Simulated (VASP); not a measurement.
The system is ScAl.

```
Sc Al
1.0
     3.37035    0.00000    0.00000
     0.00000    3.37035    0.00000
     0.00000    0.00000    3.37035
Sc Al
1 1
Cartesian
  1.6852 1.6852 1.6852
  0.0000 0.0000 0.0000
```

| Quantity | Value |
| --- | --- |
| Program | VASP 6.6.1 |
| Task | relaxation of cell and atoms |
| Functional | PBEsol |
| Potentials or basis | VASP PAW PBE potentials, release 64 (Sc_sv, Al) |
| Cutoff | 500 eV |
| k mesh | 7 × 7 × 7 |
| Occupations | methfessel-paxton, width 0.05 eV |
| Spin | no spin polarisation |

At the start: pressure -1.7 GPa; volume 19.14 Å³/atom.

Problem. Where does the relaxation end?

Solution. Over 3 steps the energy falls by 2.2 meV/atom and the volume is 18.74 Å³/atom (-2.1 %); space group Pm-3m (No. 221, to 0.1 Å) before and after.

The path:
```csv
step,energy change (eV),largest force (eV/Å),pressure (GPa),volume (Å³)
1,0.0000,0.0000,-1.70,38.28
2,-0.0037,0.0000,0.71,37.17
3,-0.0043,0.0000,0.00,37.48
```

Final structure:
```
CELL_PARAMETERS angstrom
3.34657 0.00000 0.00000
0.00000 3.34657 0.00000
0.00000 0.00000 3.34657
ATOMIC_POSITIONS crystal
Sc 0.50000 0.50000 0.50000
Al 0.00000 0.00000 0.00000
```

Caveat: the PAW data sets were made with another functional, which shifts forces and pressure a little.

Cost: the PBEsol cell relaxation behind this (2 atoms in its input) took 24 s of wall time on one MPI rank of Intel Xeon (Emerald Rapids). The command was `mpirun -np 1 vasp_std > vasp.out`. The host was shared, so the time is rough.
